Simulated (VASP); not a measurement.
Input of a VASP 6.6.1 run:

Contents of INCAR:

```
SYSTEM = BiTe
PREC     = Accurate       ! precision mode
ENCUT    = 600            ! plane-wave cutoff, eV
EDIFF    = 1E-6           ! SCF threshold, eV
ISMEAR   = 0              ! smearing method
SIGMA    = 0.05           ! smearing width, eV
LREAL    = .False.        ! projectors in reciprocal space
LASPH    = .True.         ! aspherical terms in the spheres
NELM     = 60             ! most SCF steps
ALGO     = Normal         ! electronic algorithm
ISIF     = 4              ! what is computed and relaxed
LWAVE    = .False.        ! write WAVECAR
LCHARG   = .False.        ! write CHGCAR
GGA      = PE             ! functional
IBRION   = 2              ! ionic algorithm
NSW      = 60             ! ionic steps
EDIFFG   = -0.01          ! ionic threshold
```

Contents of KPOINTS:

```
Automatic mesh
0
Gamma
  6 6 8
  0 0 0
```

File POSCAR:

```
BiTe
1.0
    5.7623569953      0.0000000000      0.0000000000
    0.0000000000      5.7623569953      0.0000000000
    0.0000000000      0.0000000000      4.3448512305
Bi Te
2 2
Direct
    0.5000000000      0.0000000000      0.3081106436
    0.0000000000      0.5000000000      0.6918893564
    0.0000000000      0.0000000000      0.0000000000
    0.5000000000      0.5000000000      0.0000000000
```

Potentials or basis: VASP PAW PBE potentials, release 64 (Bi_d, Te).

Run with:

```console
$ cat potpaw_PBE.64/Bi_d/POTCAR potpaw_PBE.64/Te/POTCAR > POTCAR
$ mpirun -np 1 vasp_std > vasp.out
```

Task: What does it give for the band gap on the k mesh?

Result: Zero (bands 21 and 22 overlap by 2.22 eV).

Step by step:
```csv
step,energy change (eV),largest force (eV/Å),pressure (GPa),volume (Å³)
1,0.0000,0.1587,-1.67,144.27
2,-0.0034,0.1444,-1.51,144.27
3,-0.0095,0.0961,-1.03,144.27
4,-0.0102,0.0785,-0.82,144.27
5,-0.0126,0.0498,-0.72,144.27
6,-0.0138,0.0111,-0.62,144.27
7,-0.0139,0.0029,-0.59,144.27
```

Caveat: spin-orbit coupling is left out, which moves the levels of the heavy elements.

Timing: the PBE cell relaxation behind this (4 atoms in its input) took 11 min of wall time on one MPI rank of Intel Xeon 8481C. The host was shared, so the time is rough.
